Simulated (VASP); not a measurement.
# Sb in VASP: further runs

Sb is run at these levels: r2SCAN, PBEsol; tasks: single point.

All numbers are computed with VASP 6.6.1; they aren't measurements. Logs are shortened: lines on timing, memory, paths and dates and some standing lists are left out, and cuts for length are marked.

**1. The cell of the first run**

The cell holds a slab with vacuum, 2 atoms: a = 4.105 Å, b = 4.105 Å, c = 26.855 Å, α = 90.00°, β = 90.00°, γ = 120.00°.

**2. Single point, r2SCAN**

The input, POSCAR:

```
Sb
1.0
    4.1051829493      0.0000000000      0.0000000000
   -2.0525914747      3.5551927213      0.0000000000
    0.0000000000      0.0000000000     26.8552477996
Sb
2
Direct
    0.3333333333      0.6666666667      0.3149797942
    0.6666666667      0.3333333333      0.3749272228
```

The input, INCAR.step1:

```
  PREC = Accurate
  ENCUT = 440
  ISMEAR = 0
  SIGMA = 0.01
  LREAL = F
  LASPH = T
  NELM = 120
  LDIPOL = T
  IDIPOL = 3
  DIPOL = 0.5 0.5 0.345
  NBANDS = 12
  GGA = PE
  ALGO = Normal
  EDIFF = 1E-5
  LWAVE = T
  LCHARG = F
  GGA_COMPAT = F
  NELMDL = -8
```

The input, INCAR.step2:

```
  PREC = Accurate
  ENCUT = 440
  EDIFF = 1E-6
  ISMEAR = 0
  SIGMA = 0.01
  LREAL = F
  LASPH = T
  NELM = 120
  ALGO = Normal
  ISIF = 2
  LWAVE = F
  LCHARG = F
  LDIPOL = T
  IDIPOL = 3
  DIPOL = 0.5 0.5 0.345
  METAGGA = R2SCAN
  LMIXTAU = T
  NBANDS = 12
  ISTART = 1
  GGA_COMPAT = F
```

The input, KPOINTS:

```
Automatic mesh
0
Gamma
  6 6 1
```

Potentials or basis: VASP PAW PBE potentials, release 64 (Sb).

Started as:

```
> cat potpaw_PBE.64/Sb/POTCAR > POTCAR
> cp INCAR.step1 INCAR
> mpirun -np 1 vasp_std > vasp.out
> cp INCAR.step2 INCAR
> mpirun -np 1 vasp_std > vasp.out
```

OUTCAR:

```text
PREC = Accurate
   ENCUT = 440
   EDIFF = 1E-6
   ISMEAR = 0
   LREAL = F
   LASPH = T
   NELM = 120
   ISIF = 2
   METAGGA = R2SCAN
   ISTART = 1

 ion  position               nearest neighbor table
   1  0.333  0.667  0.315-   2 2.87   2 2.87   2 2.87
   2  0.667  0.333  0.375-   1 2.87   1 2.87   1 2.87

  LATTYP: Found a hexagonal cell.
 ALAT       =     4.1051829493
 C/A-ratio  =     6.5417907390

  Lattice vectors:

 A1 = (   4.1051829493,   0.0000000000,   0.0000000000)
 A2 = (  -2.0525914747,   3.5551927213,   0.0000000000)
 A3 = (   0.0000000000,   0.0000000000,  26.8552477996)

Analysis of symmetry for initial positions (statically):
=====================================================================
 Subroutine PRICEL returns:
 Original cell was already a primitive cell.

 Routine SETGRP: Setting up the symmetry group for a
 hexagonal supercell.

 Subroutine GETGRP returns: Found 12 space group operations
 (whereof  6 operations were pure point group operations)
 out of a pool of 24 trial point group operations.

The static configuration has the point symmetry C_3v.
 The point group associated with its full space group is D_3d.

Analysis of symmetry for dynamics (positions and initial velocities):
=====================================================================
 Subroutine PRICEL returns:
 Original cell was already a primitive cell.

 Routine SETGRP: Setting up the symmetry group for a
 hexagonal supercell.

 Subroutine GETGRP returns: Found 12 space group operations
 (whereof  6 operations were pure point group operations)
 out of a pool of 24 trial point group operations.

The dynamic configuration has the point symmetry C_3v.
 The point group associated with its full space group is D_3d.

 Subroutine INISYM returns: Found 12 space group operations
 (whereof  6 operations are pure point group operations),
 and found     1 'primitive' translations

----------------------------------------------------------------------------------------

                                     Primitive cell

  volume of cell :     391.9447

  direct lattice vectors                    reciprocal lattice vectors
     4.105182949  0.000000000  0.000000000     0.243594503  0.140639352  0.000000000
    -2.052591475  3.555192721  0.000000000     0.000000000  0.281278704  0.000000000
     0.000000000  0.000000000 26.855247800     0.000000000  0.000000000  0.037236670

  length of vectors
     4.105182949  4.105182949 26.855247800     0.281278704  0.281278704  0.037236670

  position of ions in fractional coordinates (direct lattice)
     0.333333333  0.666666667  0.314979794
     0.666666667  0.333333333  0.374927223

  ion indices of the primitive-cell ions
   primitive index   ion index
                 1           1
                 2           2

----------------------------------------------------------------------------------------

 KPOINTS: Automatic mesh

Automatic generation of k-mesh.
 Grid dimensions read from file:
 generate k-points for:    6    6    1

 Generating k-lattice:

  Cartesian coordinates                     Fractional coordinates (reciprocal lattice)
     0.040599084  0.023439892  0.000000000     0.166666667 -0.000000000  0.000000000
     0.000000000  0.046879784  0.000000000     0.000000000  0.166666667  0.000000000
     0.000000000  0.000000000  0.037236670     0.000000000  0.000000000  1.000000000

  Length of vectors
     0.046879784  0.046879784  0.037236670

  Shift w.r.t. Gamma in fractional coordinates (k-lattice)
     0.000000000  0.000000000  0.000000000

 Subroutine IBZKPT returns following result:
 ===========================================

 Found      7 irreducible k-points:

 Following reciprocal coordinates:
            Coordinates               Weight
  0.000000  0.000000  0.000000      1.000000
  0.166667  0.000000  0.000000      6.000000
  0.333333  0.000000  0.000000      6.000000
  0.500000  0.000000  0.000000      3.000000
  0.166667  0.166667  0.000000      6.000000
  0.333333  0.166667  0.000000     12.000000
  0.333333  0.333333  0.000000      2.000000
   k-points           NKPTS =      7   k-points in BZ     NKDIM =      7   number of bands    NBANDS=     12
   number of dos      NEDOS =    301   number of ions     NIONS =      2
   total plane-waves  NPLWV = 150528
   dimension x,y,z NGX =    28 NGY =   28 NGZ =  192
   dimension x,y,z NGXF=    56 NGYF=   56 NGZF=  384
   ions per type =               2
   NGX,Y,Z   is equivalent  to a cutoff of  11.34, 11.34, 11.89 a.u.
   NGXF,Y,Z  is equivalent  to a cutoff of  22.68, 22.68, 23.77 a.u.
 SYSTEM =  unknown system
   PREC   = accura    normal or accurate (medium, high low for compatibility)
   ISTART =      1    job   : 0-new  1-cont  2-samecut
   ICHARG =      0    charge: 1-file 2-atom 10-const
   ISPIN  =      1    spin polarized calculation?
   LNONCOLLINEAR =      F non collinear calculations
   LSORBIT =      F    spin-orbit coupling
   LASPH  =      T    aspherical Exc in radial PAW
   ENCUT  =  440.0 eV  32.34 Ry    5.69 a.u.   7.02  7.02 45.93*2*pi/ulx,y,z
   NELM   =    120;   NELMIN=  2; NELMDL=  0     # of ELM steps
   EDIFF  = 0.1E-05   stopping-criterion for ELM
   LREAL  =      F    real-space projection
   EDIFFG = 0.1E-04   stopping-criterion for IOM
   NSW    =      0    number of steps for IOM
   IBRION =     -1    ionic relax: 0-MD 1-quasi-New 2-CG
   NFREE  =      0    steps in history (QN), initial steepest desc. (CG)
   ISIF   =      2    stress and relaxation
   ISYM   =      2    0-nonsym 1-usesym 2-fastsym
   POTIM  = 0.5000    time-step for ionic-motion
   TEBEG  =    0.0;   TEEND  =   0.0 temperature during run
   PSTRESS=    0.0 pullay stress
   NELECT =      10.0000    total number of electrons
   NUPDOWN=      -1.0000    fix difference up-down
   EMIN   =  10.00;   EMAX   =-10.00  energy-range for DOS
   EFERMI =   0.00;   METHOD = LEGACY
   ISMEAR =     0;   SIGMA  =   0.01  broadening in eV -4-tet -1-fermi 0-gaus
   EFERMI_NEDOS =   21; number of points for ismear=-14 and -15
   IALGO  =     38    algorithm
   IMIX   =      4    mixing-type and parameters
     AMIX     =   0.40;   BMIX     =  1.00
     AMIX_MAG =   1.60;   BMIX_MAG =  1.00
  volume/ion in A,a.u.               =     195.97      1322.49
  Fermi-wavevector in a.u.,A,eV,Ry     =   0.481948  0.910749  3.160274  0.232274
  Thomas-Fermi vector in A             =   1.480314
   LORBIT       =      0    0 simple, 1 ext, 2 COOP (PROOUT), +10 PAW based schemes
   METAGGA = R2SCAN    functional components
   LHFCALC =     F    Hartree Fock is set to
   AEXX    =    0.0000 exact exchange contribution
   IVDW    =     0    specifies the selected vdW correction
   LEPSILON=     F    determine dielectric tensor
   LRPA    =     F    only Hartree local field effects (RPA)
 non-spin polarized calculation
 Gauss-broadening in eV      SIGMA  =   0.01
  energy-cutoff  :      440.00
  volume of cell :      391.94
 maximum number of plane-waves:      8247
 NGX is ok and might be reduce to    28

 dipolmoment           0.000000      0.000000      0.000002 electrons x Angstroem

 number of electron      10.0000001 magnetization

 dipolmoment           0.000000      0.000000     -0.000002 electrons x Angstroem

 Free energy of the ion-electron system (eV)
  ---------------------------------------------------
  ext. energy  EPLUGINS =         0.00000000
  ---------------------------------------------------
  free energy    TOTEN  =       -51.21051265 eV

  energy without entropy =      -51.21051265  energy(sigma->0) =      -51.21051265

 E-fermi :  -3.3248     XC(G=0):  -1.9499

 val. band max:       -3.4091123235   @ k =   0.0000   0.0000   0.0000
 cond. band min:      -1.7866819717   @ k =   0.3333   0.0000   0.0000
 fundamental gap:      1.6224303518
 Fermi energy:        -3.3248477475

 k-point     1 :       0.0000    0.0000    0.0000
  band No.  band energies     occupation
      1     -15.1830      2.00000
      2      -9.6967      2.00000
      3      -3.8539      2.00000
      4      -3.4091      2.00000
      5      -3.4091      2.00000
      6      -1.4076      0.00000
      7      -0.3429      0.00000
      8      -0.3429      0.00000
      9       1.5956      0.00000
     10       1.7503      0.00000
     11       2.1084      0.00000
     12       2.3578      0.00000

 k-point     2 :       0.1667    0.0000    0.0000
  band No.  band energies     occupation
      1     -14.8692      2.00000
      2      -9.7199      2.00000
      3      -5.2552      2.00000
      4      -3.9892      2.00000
      5      -3.7680      2.00000
      6      -1.2928      0.00000
      7       0.2027      0.00000
      8       0.3749      0.00000
      9       1.9322      0.00000
     10       2.0780      0.00000
     11       2.4089      0.00000
     12       2.6869      0.00000

 k-point     3 :       0.3333    0.0000    0.0000
  band No.  band energies     occupation
      1     -13.9832      2.00000
      2     -10.3819      2.00000
      3      -6.4885      2.00000
      4      -4.7625      2.00000
      5      -4.1184      2.00000
      6      -1.7867      0.00000
      7       0.1182      0.00000
      8       0.5749      0.00000
      9       2.6972      0.00000
     10       2.8271      0.00000
     11       3.1752      0.00000
     12       3.6061      0.00000

 k-point     4 :       0.5000    0.0000    0.0000
  band No.  band energies     occupation
      1     -13.1161      2.00000
      2     -11.3910      2.00000
      3      -6.3576      2.00000
      4      -5.0602      2.00000
      5      -4.7853      2.00000
      6      -1.4593      0.00000
      7      -0.5175      0.00000
      8       0.5718      0.00000
      9       2.2926      0.00000
     10       4.2840      0.00000
     11       4.4101      0.00000
     12       4.6067      0.00000

 k-point     5 :       0.1667    0.1667    0.0000
  band No.  band energies     occupation
      1     -14.2627      2.00000
      2     -10.0601      2.00000
      3      -6.1273      2.00000
      4      -5.3181      2.00000
      5      -3.8088      2.00000
      6      -0.8132      0.00000
      7      -0.2999      0.00000
      8       0.8399      0.00000
      9       2.5187      0.00000
     10       2.5507      0.00000
     11       2.8548      0.00000
     12       3.3311      0.00000

 k-point     6 :       0.3333    0.1667    0.0000
  band No.  band energies     occupation
      1     -13.2052      2.00000
      2     -11.1578      2.00000
      3      -6.5002      2.00000
      4      -5.7499      2.00000
      5      -4.4963      2.00000
      6      -0.9378      0.00000
      7      -0.1982      0.00000
      8       0.5065      0.00000
      9       2.8355      0.00000
     10       3.7995      0.00000
     11       4.0951      0.00000
     12       4.4441      0.00000

 k-point     7 :       0.3333    0.3333    0.0000
  band No.  band energies     occupation
      1     -12.1515      2.00000
      2     -12.1515      2.00000
      3      -7.0735      2.00000
      4      -5.1642      2.00000
      5      -5.1642      2.00000
      6      -1.5360      0.00000
      7       0.7035      0.00000
      8       0.7035      0.00000
      9       3.9284      0.00000
     10       4.5397      0.00000
     11       4.5399      0.00000
     12       4.9526      0.00000

------------------------ aborting loop because EDIFF is reached ----------------------------------------

 vacuum level on the upper side and lower side of the slab       (xc-potential included)        -0.025        -0.029

  FORCE on cell =-STRESS in cart. coord.  units (eV):
  Direction    XX          YY          ZZ          XY          YZ          ZX
  --------------------------------------------------------------------------------------
  -------------------------------------------------------------------------------------
  Total        0.0487376      0.0487376      0.1664965     -0.0000000      0.0000000      0.0000000
  in kB        0.1992278      0.1992278      0.6805985     -0.0000000      0.0000000      0.0000000
  external PRESSURE =       0.3596847 kB  Pullay stress =       0.0000000 kB

 VOLUME and BASIS-vectors are now :
 -----------------------------------------------------------------------------
  energy-cutoff  :      440.00
  volume of cell :      391.94
      direct lattice vectors                 reciprocal lattice vectors
     4.105182949  0.000000000  0.000000000     0.243594503  0.140639352  0.000000000
    -2.052591475  3.555192721  0.000000000     0.000000000  0.281278704  0.000000000
     0.000000000  0.000000000 26.855247800     0.000000000  0.000000000  0.037236670

 POSITION                                       TOTAL-FORCE (eV/Angst)
 -----------------------------------------------------------------------------------
     -0.00000      2.37013      8.45886         0.000000     -0.000000     -0.106524
      2.05259      1.18506     10.06876        -0.000000      0.000000      0.106524
 -----------------------------------------------------------------------------------
    total drift:                               -0.000000      0.000000     -0.000019

  FREE ENERGIE OF THE ION-ELECTRON SYSTEM (eV)
  ---------------------------------------------------
  free  energy   TOTEN  =       -51.2105126450 eV

  energy  without entropy=      -51.2105126450  energy(sigma->0) =      -51.21051265

 vacuum level on the upper side and lower side of the slab         1.752         1.736
```

Wall time 3.1 min (1 thread of Intel Xeon (Emerald Rapids), shared host); peak memory 0.39 GiB.

Results:

| Quantity | Value |
| --- | --- |
| Free energy | -51.2105 eV |
| Largest force | 0.107 eV/Å |
| Band gap on the k mesh | 1.62 eV (least direct gap 2.00 eV) |

Forces on the atoms (eV/Å):
```
Sb   0.000  0.000 -0.107
Sb   0.000  0.000  0.107
```

Caveat: the PAW data sets were made with another functional, which shifts forces and pressure a little; spin-orbit coupling is left out, which moves the levels of the heavy elements.

**3. Single point, PBEsol**

The input, INCAR:

```
SYSTEM = Sb
PREC     = Accurate       ! precision mode
ENCUT    = 400            ! plane-wave cutoff, eV
EDIFF    = 1E-6           ! SCF threshold, eV
ISMEAR   = 0              ! smearing method
SIGMA    = 0.01           ! smearing width, eV
LREAL    = .False.        ! projectors in reciprocal space
LASPH    = .True.         ! aspherical terms in the spheres
NELM     = 120            ! most SCF steps
ALGO     = Normal         ! electronic algorithm
ISIF     = 2              ! what is computed and relaxed
LWAVE    = .False.        ! write WAVECAR
LCHARG   = .False.        ! write CHGCAR
LDIPOL   = .True.       
IDIPOL   = 3            
DIPOL    = 0.5 0.5 0.345
GGA      = PS             ! functional
NBANDS   = 12             ! bands
GGA_COMPAT= .False.      
NELMDL   = -8
```

The input, KPOINTS:

```
Automatic mesh
0
Gamma
  6 6 1
  0 0 0
```

POSCAR is that of step 2.

Potentials or basis: VASP PAW PBE potentials, release 64 (Sb).

Started as:

```
> cat potpaw_PBE.64/Sb/POTCAR > POTCAR
> mpirun -np 1 vasp_std > vasp.out
```

Wall time 31 s (1 thread of Intel Xeon (Emerald Rapids), shared host); peak memory 0.32 GiB.

Results (log left out):

* Free energy: -8.7055 eV
* Largest force: 0.107 eV/Å
* Band gap on the k mesh: 1.32 eV (least direct gap 1.56 eV)

Forces in eV/Å, atoms in the order of the input:
```
Sb   0.000  0.000 -0.107
Sb   0.000  0.000  0.107
```

Levels at points of the mesh, in eV from the valence-band top:
| k point | band 1 | band 2 | band 3 | band 4 | band 5 | band 6 | band 7 | band 8 | band 9 | band 10 |
| --- | --- | --- | --- | --- | --- | --- | --- | --- | --- | --- |
| (0.00, 0.00, 0.00) | -11.35 | -6.18 | -0.46 | 0.00 | 0.00 | 1.56 | 2.86 | 2.86 | 4.50 | 4.76 |
| (0.50, 0.00, 0.00) | -9.40 | -7.78 | -2.89 | -1.58 | -1.37 | 1.62 | 2.60 | 3.71 | 5.19 | 6.99 |

Caveat: the PAW data sets were made with another functional, which shifts forces and pressure a little; spin-orbit coupling is left out, which moves the levels of the heavy elements.
